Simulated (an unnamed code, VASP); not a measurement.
One calculation of AgBr, two programs

```
Ag Br
1.0
     0.00000    2.87015    2.87015
     2.87015    0.00000    2.87015
     2.87015    2.87015    0.00000
Ag Br
1 1
Direct
  0.00000 0.00000 0.00000
  0.50000 0.50000 0.50000
```

Alike in both runs: task relaxation of cell and atoms; functional BLYP; dispersion D3(BJ); k mesh 8 × 8 × 8; occupations fermi-dirac, width 0.05 eV; no spin polarisation.

```csv
,VASP,unnamed code
version,VASP 6.6.1,unnamed code
potentials or method,"VASP PAW PBE potentials, release 64 (Ag, Br)",unnamed-code PAW
plane-wave cutoff (eV),500,420
valence electrons in the cell,18,26
```

VASP gave:

* relaxed volume (Å³/atom): 23.83
* relaxed cell length with the largest relative difference (Å): 4.069

Problem. Estimate the unnamed code's values.

Solution. Relaxed volume (Å³/atom): 23.79; relaxed cell length with the largest relative difference (Å): 4.067.

VASP's potentials were made for PBE, not for BLYP. VASP's potentials hold 18 valence electrons a cell and the unnamed code's 26, so a difference there can come from the potentials and not from the codes.

Noted on the unnamed code's run: the plane-wave basis is chosen anew once the cell has moved, so the energies of steps on either side of that aren't comparable.

Cost of the runs:

- unnamed code: 2.6 s of wall time on 2 threads of an Arm Neoverse V1, started by `dft run input.yaml --threads 2 --pin off --max-ram 5632MiB --backend cpu --events-out ev --progress --plain --runs-dir out`.

Each run was timed once on a host shared with other jobs, which can slow it. The unnamed code's time covers its whole relaxation, of 4 steps. The unnamed code was a development build. These times show the scale of the cost.
